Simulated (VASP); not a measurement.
# Mn (Pm-3m) in VASP: settings compared, part 2 of 2

VASP 6.6.1. The steps go on from the part before.

**4. Electric field gradients, LDA, collinear spin, ferromagnetic start**

This run uses another cell than the first one, of 11.73 Å³/atom, 1.042 times its volume.

Contents of INCAR:

```
SYSTEM = Mn
PREC = Accurate ; ENCUT = 520
EDIFF = 1E-8 ; ISMEAR = -1
SIGMA = 0.05 ; LREAL = .FALSE.
LASPH = .TRUE. ; NELM = 150
ALGO = Normal ; ISIF = 2
LWAVE = .FALSE. ; LCHARG = .FALSE.
ISPIN = 2 ; MAGMOM = 4
LORBIT = 11 ; LMAXMIX = 4
GGA = CA ; LEFG = .TRUE.
NBANDS = 16
```

Contents of KPOINTS:

```
regular mesh
0
G
  14 14 14
  0 0 0
```

Contents of POSCAR:

```
Mn
1.0
    2.2723286307      0.0000000000      0.0000000000
    0.0000000000      2.2723286307      0.0000000000
    0.0000000000      0.0000000000      2.2723286307
Mn
1
Direct
    0.0000000000      0.0000000000      0.0000000000
```

Potentials or basis: VASP PAW LDA potentials, release 64 (Mn_pv).

The run is started by

```sh
$ cat potpaw_LDA.64/Mn_pv/POTCAR > POTCAR
$ mpirun -np 1 vasp_std > vasp.out
```

OUTCAR:

```text
SYSTEM = Mn
   PREC = Accurate
   ENCUT = 520
   EDIFF = 1E-8
   ISMEAR = -1
   LREAL = .FALSE.
   LASPH = .TRUE.
   NELM = 150
   ISIF = 2
   ISPIN = 2
   LORBIT = 11
   GGA = CA

 ion  position               nearest neighbor table
   1  0.000  0.000  0.000-

  LATTYP: Found a simple cubic cell.
 ALAT       =     2.2723286307

  Lattice vectors:

 A1 = (   2.2723286307,   0.0000000000,   0.0000000000)
 A2 = (   0.0000000000,   2.2723286307,   0.0000000000)
 A3 = (   0.0000000000,   0.0000000000,   2.2723286307)

Analysis of symmetry for initial positions (statically):
=====================================================================
 Subroutine PRICEL returns:
 Original cell was already a primitive cell.

 Routine SETGRP: Setting up the symmetry group for a
 simple cubic supercell.

[... 1122 lines left out ...]
     2.272328631  0.000000000  0.000000000     0.440077191  0.000000000  0.000000000
     0.000000000  2.272328631  0.000000000     0.000000000  0.440077191  0.000000000
     0.000000000  0.000000000  2.272328631     0.000000000  0.000000000  0.440077191

 POSITION                                       TOTAL-FORCE (eV/Angst)
 -----------------------------------------------------------------------------------
      0.00000      0.00000      0.00000         0.000000      0.000000      0.000000
 -----------------------------------------------------------------------------------
    total drift:                               -0.000000      0.000000      0.000000

  FREE ENERGIE OF THE ION-ELECTRON SYSTEM (eV)
  ---------------------------------------------------
  free  energy   TOTEN  =        -9.2113165179 eV

  energy  without entropy=       -9.1953560029  energy(sigma->0) =       -9.20333626

 Electric field gradients (V/A^2)
---------------------------------------------------------------------
 ion       V_xx      V_yy      V_zz      V_xy      V_xz      V_yz
---------------------------------------------------------------------
   1      -0.000    -0.000    -0.000     0.000    -0.000    -0.000
---------------------------------------------------------------------

 Electric field gradients after diagonalization (V/A^2)
 (convention: |V_zz| > |V_xx| > |V_yy|)
----------------------------------------------------------------------
 ion       V_xx      V_yy      V_zz     asymmetry (V_yy - V_xx)/ V_zz
----------------------------------------------------------------------
   1      -0.000    -0.000    -0.000      -0.460
----------------------------------------------------------------------

           NMR quadrupolar parameters

 Cq : quadrupolar parameter    Cq=e*Q*V_zz/h
 eta: asymmetry parameters     (V_yy - V_xx)/ V_zz
 Q  : nuclear electric quadrupole moment in mb (millibarn)
----------------------------------------------------------------------
 ion       Cq(MHz)       eta       Q (mb)
----------------------------------------------------------------------
   1      -0.000      -0.460       1.000
----------------------------------------------------------------------

 total charge

# of ion       s       p       d       tot
------------------------------------------
    1        0.428   6.316   5.298  12.042

 magnetization (x)

# of ion       s       p       d       tot
------------------------------------------
    1        0.000   0.000  -0.000  -0.000
```

It took 30 s on 1 thread of Intel Xeon 6975P-C (Granite Rapids), shared host; peak memory 0.14 GiB.

What came out:

```
Free energy                                           : -9.2113 eV
Pressure                                              : -12.5 GPa
Net moment                                            : 0.00 μB per cell
Valence electrons inside the program's atomic spheres : Mn 12.04
```

Levels at points of the mesh, in eV from the Fermi level:
Spin up:
```csv
k point,band 2,band 3,band 4,band 5,band 6,band 7,band 8,band 9,band 10,band 11
"(0.00, 0.00, 0.00)",-47.27,-47.27,-7.97,-3.71,-3.71,1.69,1.69,1.69,20.53,20.53
"(0.50, 0.00, 0.00)",-47.18,-47.18,-3.63,-2.98,-0.92,-0.18,-0.18,1.86,6.82,22.63
"(0.50, 0.50, 0.00)",-48.07,-47.11,-5.00,-2.26,0.22,0.22,3.01,6.19,6.19,13.02
"(0.50, 0.50, 0.50)",-47.95,-47.95,-3.46,-3.46,-3.46,3.11,3.11,12.18,14.23,14.23
```
Spin down:
| k point | band 4 | band 5 | band 6 | band 7 | band 8 | band 9 |
| --- | --- | --- | --- | --- | --- | --- |
| (0.00, 0.00, 0.00) | -7.97 | -3.71 | -3.71 | 1.69 | 1.69 | 1.69 |
| (0.50, 0.00, 0.00) | -3.63 | -2.98 | -0.92 | -0.18 | -0.18 | 1.86 |
| (0.50, 0.50, 0.00) | -5.00 | -2.26 | 0.22 | 0.22 | 3.01 | 6.19 |
| (0.50, 0.50, 0.50) | -3.46 | -3.46 | -3.46 | 3.11 | 3.11 | 12.18 |

Caveat: the starting moments collapsed, and a magnetic state may lie lower; without QUAD_EFG the Cq values of the log hold for a quadrupole moment of 1 mb, not for the nuclei.

**5. Electric field gradients, PBE, collinear spin, ferromagnetic start**

This run uses another cell than the first one, of 11.97 Å³/atom, 1.063 times its volume.

Contents of INCAR:

```
ALGO = Normal
EDIFF = 1E-8
ENCUT = 520
GGA = PE
ISIF = 2
ISMEAR = -1
ISPIN = 2
LASPH = T
LCHARG = F
LEFG = T
LMAXMIX = 4
LORBIT = 11
LREAL = F
LWAVE = F
MAGMOM = 4
NBANDS = 16
NELM = 150
PREC = Accurate
SIGMA = 0.05
```

Contents of KPOINTS:

```
k-points
0
Gamma
  14 14 14
```

Contents of POSCAR:

```
Mn
1.0
    2.2876826683      0.0000000000      0.0000000000
    0.0000000000      2.2876826683      0.0000000000
    0.0000000000      0.0000000000      2.2876826683
Mn
1
Direct
    0.0000000000      0.0000000000      0.0000000000
```

Potentials or basis: VASP PAW PBE potentials, release 64 (Mn_pv).

The run is started by

```sh
$ cat potpaw_PBE.64/Mn_pv/POTCAR > POTCAR
$ mpirun -np 1 vasp_std > vasp.out
```

OUTCAR:

```text
EDIFF = 1E-8
   ENCUT = 520
   GGA = PE
   ISIF = 2
   ISMEAR = -1
   ISPIN = 2
   LASPH = T
   LORBIT = 11
   LREAL = F
   NELM = 150
   PREC = Accurate

 ion  position               nearest neighbor table
   1  0.000  0.000  0.000-

  LATTYP: Found a simple cubic cell.
 ALAT       =     2.2876826683

  Lattice vectors:

 A1 = (   2.2876826683,   0.0000000000,   0.0000000000)
 A2 = (   0.0000000000,   2.2876826683,   0.0000000000)
 A3 = (   0.0000000000,   0.0000000000,   2.2876826683)

Analysis of symmetry for initial positions (statically):
=====================================================================
 Subroutine PRICEL returns:
 Original cell was already a primitive cell.

 Routine SETGRP: Setting up the symmetry group for a
 simple cubic supercell.

[... 1119 lines left out ...]
      direct lattice vectors                 reciprocal lattice vectors
     2.287682668  0.000000000  0.000000000     0.437123563  0.000000000  0.000000000
     0.000000000  2.287682668  0.000000000     0.000000000  0.437123563  0.000000000
     0.000000000  0.000000000  2.287682668     0.000000000  0.000000000  0.437123563

 POSITION                                       TOTAL-FORCE (eV/Angst)
 -----------------------------------------------------------------------------------
      0.00000      0.00000      0.00000         0.000000      0.000000      0.000000
 -----------------------------------------------------------------------------------
    total drift:                                0.000000      0.000000      0.000000

  FREE ENERGIE OF THE ION-ELECTRON SYSTEM (eV)
  ---------------------------------------------------
  free  energy   TOTEN  =        -8.0716733223 eV

  energy  without entropy=       -8.0604871895  energy(sigma->0) =       -8.06608026

 Electric field gradients (V/A^2)
---------------------------------------------------------------------
 ion       V_xx      V_yy      V_zz      V_xy      V_xz      V_yz
---------------------------------------------------------------------
   1      -0.000    -0.000     0.000     0.000    -0.000     0.000
---------------------------------------------------------------------

 Electric field gradients after diagonalization (V/A^2)
 (convention: |V_zz| > |V_xx| > |V_yy|)
----------------------------------------------------------------------
 ion       V_xx      V_yy      V_zz     asymmetry (V_yy - V_xx)/ V_zz
----------------------------------------------------------------------
   1      -0.000    -0.000     0.000       0.016
----------------------------------------------------------------------

           NMR quadrupolar parameters

 Cq : quadrupolar parameter    Cq=e*Q*V_zz/h
 eta: asymmetry parameters     (V_yy - V_xx)/ V_zz
 Q  : nuclear electric quadrupole moment in mb (millibarn)
----------------------------------------------------------------------
 ion       Cq(MHz)       eta       Q (mb)
----------------------------------------------------------------------
   1       0.000       0.016       1.000
----------------------------------------------------------------------

 total charge

# of ion       s       p       d       tot
------------------------------------------
    1        0.421   6.309   5.261  11.991

 magnetization (x)

# of ion       s       p       d       tot
------------------------------------------
    1       -0.002  -0.006   0.478   0.470
```

OSZICAR:

```text
N       E                     dE             d eps       ncg     rms          rms(c)
DAV:   1     0.877070199762E+02    0.87707E+02   -0.71290E+03  7816   0.105E+03
DAV:   2    -0.571701418872E+01   -0.93424E+02   -0.88160E+02  8256   0.269E+02
DAV:   3    -0.769412740092E+01   -0.19771E+01   -0.19717E+01  9600   0.423E+01
DAV:   4    -0.770160908322E+01   -0.74817E-02   -0.74814E-02  9064   0.256E+00
DAV:   5    -0.770165959517E+01   -0.50512E-04   -0.50513E-04  9352   0.191E-01    0.156E+01
DAV:   6    -0.792856229155E+01   -0.22690E+00   -0.17214E+00  9704   0.204E+01    0.312E+00
DAV:   7    -0.801109312709E+01   -0.82531E-01   -0.11851E-01  8224   0.307E+00    0.288E+00
DAV:   8    -0.804609259685E+01   -0.34999E-01   -0.61462E-03  9448   0.117E+00    0.171E+00
DAV:   9    -0.806998849632E+01   -0.23896E-01   -0.11410E-02  8872   0.131E+00    0.612E-01
DAV:  10    -0.807152608630E+01   -0.15376E-02   -0.60810E-03  8632   0.528E-01    0.324E-01
DAV:  11    -0.807158764750E+01   -0.61561E-04   -0.25154E-04  9024   0.159E-01    0.112E-01
DAV:  12    -0.807167124410E+01   -0.83597E-04   -0.72674E-05  8968   0.788E-02    0.276E-02
DAV:  13    -0.807167255940E+01   -0.13153E-05   -0.26976E-06  9296   0.171E-02    0.108E-02
DAV:  14    -0.807167318072E+01   -0.62132E-06   -0.38638E-07  8840   0.694E-03    0.520E-03
DAV:  15    -0.807167331242E+01   -0.13170E-06   -0.12442E-07  8592   0.400E-03    0.122E-03
DAV:  16    -0.807167332226E+01   -0.98437E-08   -0.43056E-08  7944   0.164E-03
   1 F= -.80716733E+01 E0= -.80660803E+01  d E =-.111861E-01  mag=     0.4714
```

It took 27 s on 1 thread of Intel Xeon 6975P-C (Granite Rapids), shared host; peak memory 0.14 GiB.

What came out:

```
Free energy                                           : -8.0717 eV
Pressure                                              : 0.2 GPa
Net moment                                            : 0.47 μB per cell
Site moments                                          : Mn +0.47 μB
Valence electrons inside the program's atomic spheres : Mn 11.99
```

Caveat: without QUAD_EFG the Cq values of the log hold for a quadrupole moment of 1 mb, not for the nuclei; the moment fell far below its start of 4 μB, so a state of higher moment may lie lower in energy.

**6. Electric field gradients, PBE, collinear spin, ferromagnetic start**

This run uses another cell than the first one, of 11.97 Å³/atom, 1.063 times its volume.

Contents of INCAR:

```
SYSTEM = Mn
PREC = Accurate
ENCUT = 520
EDIFF = 1E-8
ISMEAR = -1
SIGMA = 0.05
LREAL = .False.
LASPH = .True.
NELM = 150
ALGO = Normal
ISIF = 2
LWAVE = .False.
LCHARG = .False.
ISPIN = 2
MAGMOM = 4
LORBIT = 11
LMAXMIX = 4
GGA = PE
LEFG = .True.
NBANDS = 16
```

Contents of KPOINTS:

```
Automatic mesh
0
Gamma
  14 14 14
  0 0 0
```

POSCAR is that of step 5.

Potentials or basis: VASP PAW PBE potentials, release 64 (Mn_pv).

The run is started by

```sh
$ cat potpaw_PBE.64/Mn_pv/POTCAR > POTCAR
$ mpirun -np 1 vasp_std > vasp.out
```

OUTCAR:

```text
SYSTEM = Mn
   PREC = Accurate
   ENCUT = 520
   EDIFF = 1E-8
   ISMEAR = -1
   LREAL = .False.
   LASPH = .True.
   NELM = 150
   ISIF = 2
   ISPIN = 2
   LORBIT = 11
   GGA = PE

 ion  position               nearest neighbor table
   1  0.000  0.000  0.000-

  LATTYP: Found a simple cubic cell.
 ALAT       =     2.2876826683

  Lattice vectors:

 A1 = (   2.2876826683,   0.0000000000,   0.0000000000)
 A2 = (   0.0000000000,   2.2876826683,   0.0000000000)
 A3 = (   0.0000000000,   0.0000000000,   2.2876826683)
[... 1144 lines left out ...]

 Electric field gradients (V/A^2)
---------------------------------------------------------------------
 ion       V_xx      V_yy      V_zz      V_xy      V_xz      V_yz
---------------------------------------------------------------------
   1      -0.000    -0.000     0.000     0.000    -0.000     0.000
---------------------------------------------------------------------

 Electric field gradients after diagonalization (V/A^2)
 (convention: |V_zz| > |V_xx| > |V_yy|)
----------------------------------------------------------------------
 ion       V_xx      V_yy      V_zz     asymmetry (V_yy - V_xx)/ V_zz
----------------------------------------------------------------------
   1      -0.000    -0.000     0.000       0.016
----------------------------------------------------------------------

           NMR quadrupolar parameters

 Cq : quadrupolar parameter    Cq=e*Q*V_zz/h
 eta: asymmetry parameters     (V_yy - V_xx)/ V_zz
 Q  : nuclear electric quadrupole moment in mb (millibarn)
----------------------------------------------------------------------
 ion       Cq(MHz)       eta       Q (mb)
----------------------------------------------------------------------
   1       0.000       0.016       1.000
----------------------------------------------------------------------

 total charge

# of ion       s       p       d       tot
------------------------------------------
    1        0.421   6.309   5.261  11.991

 magnetization (x)

# of ion       s       p       d       tot
------------------------------------------
    1       -0.002  -0.006   0.478   0.470
```

Run time: 20 s. Hardware: 1 thread of Intel Xeon 6975P-C (Granite Rapids), shared host; peak memory 0.14 GiB.

Results:

| Quantity | Value |
| --- | --- |
| Free energy | -8.0717 eV |
| Pressure | 0.2 GPa |
| Net moment | 0.47 μB per cell |
| Site moments | Mn +0.47 μB |
| Valence electrons inside the program's atomic spheres | Mn 11.99 |

Levels at points of the mesh, in eV from the Fermi level:
Spin up:
```
           k point  band 5  band 6  band 7  band 8  band 9  band 10
(0.00, 0.00, 0.00)   -3.74   -3.74    1.34    1.34    1.34    20.23
(0.50, 0.00, 0.00)   -3.03   -1.04   -0.43   -0.43    1.50     6.47
(0.50, 0.50, 0.00)   -2.35   -0.06   -0.06    2.70    6.00     6.00
(0.50, 0.50, 0.50)   -3.56   -3.56    2.80    2.80   12.00    13.96
```
Spin down:
```csv
k point,band 3,band 4,band 5,band 6,band 7,band 8,band 9,band 10
"(0.00, 0.00, 0.00)",-47.43,-7.92,-3.51,-3.51,1.99,1.99,1.99,20.38
"(0.50, 0.00, 0.00)",-47.36,-3.51,-2.79,-1.01,0.17,0.17,2.16,6.72
"(0.50, 0.50, 0.00)",-47.29,-4.67,-2.11,0.56,0.56,3.02,6.09,6.09
"(0.50, 0.50, 0.50)",-48.06,-3.09,-3.09,-3.09,3.12,3.12,11.94,14.10
```

Caveat: without QUAD_EFG the Cq values of the log hold for a quadrupole moment of 1 mb, not for the nuclei; the moment fell far below its start of 4 μB, so a state of higher moment may lie lower in energy.

**7. Overview**

| cell | gap on the mesh (eV) | pressure (GPa) | moment (μB) |
| --- | --- | --- | --- |
| a = 2.241 Å, 1 atom | none | 14.4 | 0.33 |
| a = 2.272 Å, 1 atom | none | 4.4 | 0.43 |
| a = 2.288 Å, 1 atom | none | 0.2 | 0.47 |

Alike in all rows: task electric field gradients; level PBE; potentials or basis VASP PAW PBE potentials, release 64 (Mn_pv); spin collinear, ferromagnetic start; k mesh 14 × 14 × 14; cutoff (eV) 520; smearing fermi-dirac 0.05 eV.

Caveats: the moment fell far below its start of 4 μB, so a state of higher moment may lie lower in energy.

Total energies depend on the potentials used, so only differences within one code and one set of settings carry meaning.
